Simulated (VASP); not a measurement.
# Cr (Im-3m) in VASP: further runs

Cr is run at these levels: LDA; tasks: single point.

Program: VASP 6.6.1. These are calculated values, not measurements. Logs are shortened: lines on timing, memory, paths and dates and some standing lists are left out, and cuts for length are marked.

**1. The cell of the first run**

Symmetry: Im-3m, No. 229, cubic system. The conventional cell has a = 2.751 Å, b = 2.751 Å, c = 2.751 Å, α = 90.00°, β = 90.00°, γ = 90.00°. Within 3.1 Å of Cr (site symmetry m-3m) lie 14 Cr at 2.38 to 2.75 Å.

**2. Single point, LDA (volume scaled by 0.96)**

INCAR

```
PREC     = Accurate       # precision mode
ENCUT    = 520            # plane-wave cutoff, eV
EDIFF    = 1E-6           # SCF threshold, eV
ISMEAR   = -1             # smearing method
SIGMA    = 0.1            # smearing width, eV
LREAL    = F              # projectors in reciprocal space
LASPH    = T              # aspherical terms in the spheres
NELM     = 100            # most SCF steps
ALGO     = Normal         # electronic algorithm
ISIF     = 2              # what is computed and relaxed
LWAVE    = F              # write WAVECAR
LCHARG   = F              # write CHGCAR
NBANDS   = 12             # bands
```

KPOINTS

```
regular mesh
0
Gamma
  26 26 26
```

POSCAR

```
Cr
1.0
   -1.3754050014      1.3754050014      1.3754050014
    1.3754050014     -1.3754050014      1.3754050014
    1.3754050014      1.3754050014     -1.3754050014
Cr
1
Direct
    0.0000000000      0.0000000000      0.0000000000
```

Potentials or basis: VASP PAW LDA potentials, release 64 (Cr_pv).

Run with:

```
cat potpaw_LDA.64/Cr_pv/POTCAR > POTCAR
mpirun -np 1 vasp_std > vasp.out
```

OUTCAR:

```text
PREC = Accurate
   ENCUT = 520
   EDIFF = 1E-6
   ISMEAR = -1
   LREAL = F
   LASPH = T
   NELM = 100
   ISIF = 2

 ion  position               nearest neighbor table
   1  0.000  0.000  0.000-

  LATTYP: Found a body centered cubic cell.
 ALAT       =     2.7508100028

  Lattice vectors:

 A1 = (  -1.3754050014,   1.3754050014,   1.3754050014)
 A2 = (   1.3754050014,  -1.3754050014,   1.3754050014)
 A3 = (   1.3754050014,   1.3754050014,  -1.3754050014)

Analysis of symmetry for initial positions (statically):
=====================================================================
 Subroutine PRICEL returns:
 Original cell was already a primitive cell.

 Routine SETGRP: Setting up the symmetry group for a
 body centered cubic supercell.

 Subroutine GETGRP returns: Found 48 space group operations
 (whereof 48 operations were pure point group operations)
 out of a pool of 48 trial point group operations.

The static configuration has the point symmetry O_h .

Analysis of symmetry for dynamics (positions and initial velocities):
=====================================================================
 Subroutine PRICEL returns:
 Original cell was already a primitive cell.

 Routine SETGRP: Setting up the symmetry group for a
 body centered cubic supercell.

 Subroutine GETGRP returns: Found 48 space group operations
 (whereof 48 operations were pure point group operations)
 out of a pool of 48 trial point group operations.

The dynamic configuration has the point symmetry O_h .

 Subroutine INISYM returns: Found 48 space group operations
 (whereof 48 operations are pure point group operations),
 and found     1 'primitive' translations

----------------------------------------------------------------------------------------

                                     Primitive cell

  volume of cell :      10.4076

  direct lattice vectors                    reciprocal lattice vectors
    -1.375405001  1.375405001  1.375405001     0.000000000  0.363529287  0.363529287
     1.375405001 -1.375405001  1.375405001     0.363529287  0.000000000  0.363529287
     1.375405001  1.375405001 -1.375405001     0.363529287  0.363529287  0.000000000

  length of vectors
     2.382271343  2.382271343  2.382271343     0.514108049  0.514108049  0.514108049

  position of ions in fractional coordinates (direct lattice)
     0.000000000  0.000000000  0.000000000

  ion indices of the primitive-cell ions
   primitive index   ion index
                 1           1

----------------------------------------------------------------------------------------

 KPOINTS: regular mesh

Automatic generation of k-mesh.
 Grid dimensions read from file:
 generate k-points for:   26   26   26

 Generating k-lattice:

  Cartesian coordinates                     Fractional coordinates (reciprocal lattice)
     0.000000000  0.013981896  0.013981896     0.038461538  0.000000000  0.000000000
     0.013981896  0.000000000  0.013981896     0.000000000  0.038461538  0.000000000
     0.013981896  0.013981896  0.000000000     0.000000000  0.000000000  0.038461538

  Length of vectors
     0.019773386  0.019773386  0.019773386

  Shift w.r.t. Gamma in fractional coordinates (k-lattice)
     0.000000000  0.000000000  0.000000000

 Subroutine IBZKPT returns following result:
 ===========================================

 Found    511 irreducible k-points:

 Following reciprocal coordinates:
            Coordinates               Weight
  0.000000  0.000000  0.000000      1.000000
  0.038462  0.000000  0.000000     12.000000
  0.076923  0.000000  0.000000     12.000000
  0.115385  0.000000  0.000000     12.000000
  0.153846  0.000000  0.000000     12.000000
  0.192308  0.000000  0.000000     12.000000
[... 16 lines left out ...]
  0.346154  0.038462  0.000000     48.000000
  0.384615  0.038462  0.000000     48.000000
 [... further k-points ...]
   k-points           NKPTS =    511   k-points in BZ     NKDIM =    511   number of bands    NBANDS=     12
   number of dos      NEDOS =    301   number of ions     NIONS =      1
   total plane-waves  NPLWV =   5832
   dimension x,y,z NGX =    18 NGY =   18 NGZ =   18
   dimension x,y,z NGXF=    36 NGYF=   36 NGZF=   36
   ions per type =               1
   NGX,Y,Z   is equivalent  to a cutoff of  12.56, 12.56, 12.56 a.u.
   NGXF,Y,Z  is equivalent  to a cutoff of  25.12, 25.12, 25.12 a.u.
 SYSTEM =  unknown system
   PREC   = accura    normal or accurate (medium, high low for compatibility)
   ISTART =      0    job   : 0-new  1-cont  2-samecut
   ICHARG =      2    charge: 1-file 2-atom 10-const
   ISPIN  =      1    spin polarized calculation?
   LNONCOLLINEAR =      F non collinear calculations
   LSORBIT =      F    spin-orbit coupling
   LASPH  =      T    aspherical Exc in radial PAW
   ENCUT  =  520.0 eV  38.22 Ry    6.18 a.u.   4.43  4.43  4.43*2*pi/ulx,y,z
   NELM   =    100;   NELMIN=  2; NELMDL= -5     # of ELM steps
   EDIFF  = 0.1E-05   stopping-criterion for ELM
   LREAL  =      F    real-space projection
   EDIFFG = 0.1E-04   stopping-criterion for IOM
   NSW    =      0    number of steps for IOM
   IBRION =     -1    ionic relax: 0-MD 1-quasi-New 2-CG
   NFREE  =      0    steps in history (QN), initial steepest desc. (CG)
   ISIF   =      2    stress and relaxation
   ISYM   =      2    0-nonsym 1-usesym 2-fastsym
   POTIM  = 0.5000    time-step for ionic-motion
   TEBEG  =    0.0;   TEEND  =   0.0 temperature during run
   PSTRESS=    0.0 pullay stress
   NELECT =      12.0000    total number of electrons
   NUPDOWN=      -1.0000    fix difference up-down
   EMIN   =  10.00;   EMAX   =-10.00  energy-range for DOS
   EFERMI =   0.00;   METHOD = LEGACY
   ISMEAR =    -1;   SIGMA  =   0.10  broadening in eV -4-tet -1-fermi 0-gaus
   EFERMI_NEDOS =   21; number of points for ismear=-14 and -15
   IALGO  =     38    algorithm
   IMIX   =      4    mixing-type and parameters
     AMIX     =   0.40;   BMIX     =  1.00
     AMIX_MAG =   1.60;   BMIX_MAG =  1.00
  volume/ion in A,a.u.               =      10.41        70.23
  Fermi-wavevector in a.u.,A,eV,Ry     =   1.716661  3.244020 40.095369  2.946926
  Thomas-Fermi vector in A             =   2.793806
   LORBIT       =      0    0 simple, 1 ext, 2 COOP (PROOUT), +10 PAW based schemes
   GGA     = CA    functional components
   LHFCALC =     F    Hartree Fock is set to
   AEXX    =    0.0000 exact exchange contribution
   IVDW    =     0    specifies the selected vdW correction
   LEPSILON=     F    determine dielectric tensor
   LRPA    =     F    only Hartree local field effects (RPA)
 non-spin polarized calculation
  energy-cutoff  :      520.00
  volume of cell :       10.41
 maximum number of plane-waves:       321
 NGX is ok and might be reduce to    18
   NGX =  9   NGY =  9   NGZ =  9

 number of electron      11.9999998 magnetization

 Free energy of the ion-electron system (eV)
  ---------------------------------------------------
  ext. energy  EPLUGINS =         0.00000000
  ---------------------------------------------------
  free energy    TOTEN  =       -10.62194856 eV

  energy without entropy =      -10.59881545  energy(sigma->0) =      -10.61038200

 E-fermi :  12.3735     XC(G=0): -14.6228

 val. band max:       12.3731014770   @ k =   0.3846   0.0769   0.0769
 cond. band min:      12.3749776637   @ k =  -0.3462   0.3846   0.2692
 fundamental gap:      0.0018761867
 Fermi energy:        12.3734932021

 k-point     1 :       0.0000    0.0000    0.0000
  band No.  band energies     occupation
      1     -29.8096      2.00000
      2     -29.8096      2.00000
      3     -29.8096      2.00000
      4       4.2326      2.00000
      5      11.3010      1.99996
      6      11.3010      1.99996
      7      11.3010      1.99996
      8      13.6023      0.00001
      9      13.6023      0.00001
     10      17.7899      0.00000
     11      35.4935      0.00000
     12      35.4935      0.00000

 k-point     2 :       0.0385    0.0000    0.0000
  band No.  band energies     occupation
      1     -29.8297      2.00000
      2     -29.8155      2.00000
      3     -29.8097      2.00000
      4       4.3047      2.00000
      5      11.2710      1.99997
      6      11.2967      1.99996
      7      11.3525      1.99993
      8      13.5669      0.00001
      9      13.6042      0.00001
     10      17.7899      0.00000
     11      35.3768      0.00000
     12      35.4890      0.00000

 k-point     3 :       0.0769    0.0000    0.0000
  band No.  band energies     occupation
      1     -29.8887      2.00000
      2     -29.8331      2.00000
      3     -29.8102      2.00000
      4       4.5178      2.00000
      5      11.1837      1.99999
      6      11.2796      1.99996
      7      11.5053      1.99966
      8      13.4726      0.00003
      9      13.6106      0.00001
     10      17.7898      0.00000
     11      35.0241      0.00000
     12      35.4494      0.00000

 k-point     4 :       0.1154    0.0000    0.0000
  band No.  band energies     occupation
      1     -29.9826      2.00000
      2     -29.8612      2.00000
      3     -29.8111      2.00000
      4       4.8608      2.00000
      5      11.0463      2.00000
      6      11.2382      1.99998
      7      11.7546      1.99590
      8      13.3522      0.00011
      9      13.6227      0.00001
     10      17.7898      0.00000
     11      34.4303      0.00000
     12      35.3051      0.00000

 k-point     5 :       0.1538    0.0000    0.0000
  band No.  band energies     occupation
      1     -30.1051      2.00000
      2     -29.8980      2.00000
      3     -29.8122      2.00000
      4       5.3137      2.00000
      5      10.8696      2.00000
      6      11.1631      1.99999
      7      12.0922      1.88670
      8      13.2493      0.00031
      9      13.6425      0.00001
     10      17.7899      0.00000
     11      33.5934      0.00000
     12      34.9771      0.00000
[... 228 lines left out ...]
      1     -30.6389      2.00000
      2     -30.0623      2.00000
      3     -29.8246      2.00000
      4       7.1432      2.00000
      5      10.1363      2.00000
      6      11.0498      2.00000
      7      13.2894      0.00021
      8      13.8124      0.00000
      9      13.8504      0.00000
     10      17.7896      0.00000
     11      29.2124      0.00000
     12      32.5301      0.00000

 k-point    22 :       0.3077    0.0385   -0.0000
  band No.  band energies     occupation
      1     -30.7803      2.00000
      2     -30.1084      2.00000
      3     -29.8262      2.00000
      4       7.4067      2.00000
      5       9.9462      2.00000
      6      11.3968      1.99989
      7      13.4047      0.00007
      8      13.8848      0.00000
      9      14.3752      0.00000
     10      17.7896      0.00000
     11      27.7894      0.00000
     12      31.8333      0.00000

 k-point    23 :       0.3462    0.0385    0.0000
  band No.  band energies     occupation
      1     -30.9032      2.00000
      2     -30.1488      2.00000
      3     -29.8275      2.00000
      4       7.5003      2.00000
      5       9.7835      2.00000
      6      11.9422      1.97356
      7      13.5239      0.00002
      8      13.9548      0.00000
      9      14.8824      0.00000
     10      17.7894      0.00000
     11      26.4237      0.00000
     12      31.2275      0.00000

 k-point    24 :       0.3846    0.0385    0.0000
  band No.  band energies     occupation
      1     -31.0013      2.00000
      2     -30.1811      2.00000
      3     -29.8287      2.00000
      4       7.4930      2.00000
      5       9.6553      2.00000
      6      12.5574      0.27434
      7      13.6212      0.00001
      8      14.0457      0.00000
      9      15.3253      0.00000
     10      17.7891      0.00000
     11      25.2054      0.00000
     12      30.7458      0.00000

 [... further k-points ...]

------------------------ aborting loop because EDIFF is reached ----------------------------------------

  FORCE on cell =-STRESS in cart. coord.  units (eV):
  Direction    XX          YY          ZZ          XY          YZ          ZX
  --------------------------------------------------------------------------------------
  -------------------------------------------------------------------------------------
  Total        0.8857025      0.8857025      0.8857025     -0.0000000     -0.0000000      0.0000000
  in kB      136.3473330    136.3473330    136.3473330     -0.0000000     -0.0000000      0.0000000
  external PRESSURE =     136.3473330 kB  Pullay stress =       0.0000000 kB

 VOLUME and BASIS-vectors are now :
 -----------------------------------------------------------------------------
  energy-cutoff  :      520.00
  volume of cell :       10.41
      direct lattice vectors                 reciprocal lattice vectors
    -1.375405001  1.375405001  1.375405001     0.000000000  0.363529287  0.363529287
     1.375405001 -1.375405001  1.375405001     0.363529287  0.000000000  0.363529287
     1.375405001  1.375405001 -1.375405001     0.363529287  0.363529287  0.000000000

 POSITION                                       TOTAL-FORCE (eV/Angst)
 -----------------------------------------------------------------------------------
      0.00000      0.00000      0.00000        -0.000000     -0.000000     -0.000000
 -----------------------------------------------------------------------------------
    total drift:                                0.000000      0.000000      0.000000

  FREE ENERGIE OF THE ION-ELECTRON SYSTEM (eV)
  ---------------------------------------------------
  free  energy   TOTEN  =       -10.6219485566 eV

  energy  without entropy=      -10.5988154457  energy(sigma->0) =      -10.61038200
```

It took 28 s on 1 thread of Intel Xeon Platinum 8488C (Sapphire Rapids), shared host; peak memory 0.17 GiB.

What came out:

- Free energy: -10.6219 eV
- Pressure: 13.6 GPa
- Band gap on the k mesh: zero (band 6 reaches 15.22 eV, above the bottom of band 7 at 11.30 eV)

Caveat: the cell differs from its parent crystal (volume scaled by 0.96); the run has no spin polarisation.

**3. Single point, LDA**

This run uses another cell than the first one, of 10.84 Å³/atom, 1.042 times its volume.

INCAR

```
SYSTEM = Cr
PREC = Accurate ; ENCUT = 520
EDIFF = 1E-6 ; ISMEAR = -1
SIGMA = 0.1 ; LREAL = .FALSE.
LASPH = .TRUE. ; NELM = 100
ALGO = Normal ; ISIF = 2
LWAVE = .FALSE. ; LCHARG = .TRUE.
LELF = .TRUE. ; LVHAR = .TRUE.
NBANDS = 12
```

KPOINTS

```
regular mesh
0
G
  26 26 26
  0 0 0
```

POSCAR

```
Cr
1.0
   -1.3942485073      1.3942485073      1.3942485073
    1.3942485073     -1.3942485073      1.3942485073
    1.3942485073      1.3942485073     -1.3942485073
Cr
1
Direct
    0.0000000000      0.0000000000      0.0000000000
```

Potentials or basis: VASP PAW LDA potentials, release 64 (Cr_pv).

Run with:

```
cat potpaw_LDA.64/Cr_pv/POTCAR > POTCAR
mpirun -np 1 vasp_std > vasp.out
```

Run time: 30 s. Hardware: 1 thread of Intel Xeon Platinum 8488C (Sapphire Rapids), shared host; peak memory 0.17 GiB.

It converged, with:

* Free energy: -10.6402 eV
* Pressure: 0.2 GPa
* Band gap on the k mesh: zero (band 6 reaches 14.43 eV, above the bottom of band 7 at 10.73 eV)

Levels at points of the mesh, in eV from the Fermi level:
| k point | band 3 | band 4 | band 5 | band 6 | band 7 | band 8 | band 9 | band 10 |
| --- | --- | --- | --- | --- | --- | --- | --- | --- |
| (0.00, 0.00, 0.00) | -42.24 | -8.01 | -1.01 | -1.01 | -1.01 | 1.17 | 1.17 | 5.39 |
| (0.50, 0.00, 0.00) | -42.25 | -4.77 | -2.70 | 1.21 | 1.38 | 1.56 | 3.13 | 5.39 |
| (0.50, 0.50, 0.50) | -43.02 | -4.76 | -4.76 | 2.70 | 2.70 | 2.70 | 5.39 | 11.21 |

Caveat: the run has no spin polarisation. Spin polarisation is off, so any magnetic state and its effect on volume and gap are missing.

(Continued in part 2 of 2.)
